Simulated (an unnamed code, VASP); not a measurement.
**One calculation of InSb, two programs**

```
In Sb
1.0
     2.93647    0.00000    0.00000
     0.00000    5.92213    0.00000
     0.00000    0.00000    3.24529
In Sb
1 1
Direct
  0.00000 0.00000 0.12457
  0.00000 0.50000 0.12543
```

Change from the starting cell: strain -0.050 along x and y, +0.050 along z, atoms carried along.

Alike in both runs: task single point; functional PBE; k mesh 20 × 10 × 20; occupations gaussian, width 0.15 eV; no spin polarisation.

|  | VASP | unnamed code |
| --- | --- | --- |
| version | VASP 6.6.1 | unnamed code |
| potentials or method | VASP PAW PBE potentials, release 64 (In_d, Sb), cutoff 520 eV | scalar-relativistic, plane waves, PAW |
| valence electrons in the cell | 18 | 28 |

```tsv
	VASP	unnamed code	unnamed code less VASP
gap on the k mesh at the Fermi level (eV)	none	none	-
pressure (GPa)	3.5	3.5	+0.01
traceless stress, the component that is largest in VASP (GPa)	-6.29	-6.27	+0.018
```

A gap of «none» marks a metal or a gap that the smearing closes. The functional is the same, so the differences come from potentials, cutoffs and numerics. VASP's potentials hold 18 valence electrons a cell and the unnamed code's 28, so a difference there can come from the potentials and not from the codes.

Spin-orbit coupling is off throughout.

Time and hardware:

- unnamed code: 52 s of wall time on 2 threads of an Intel Xeon at 2.7 GHz, started by `dft run input.yaml --threads 2 --pin off --max-ram 5120MiB --backend cpu --events-out ev --progress --plain --runs-dir out`.

Each run was timed once on a shared host, so it is rough. A run may also have computed things that aren't shown. The unnamed code was a development build.
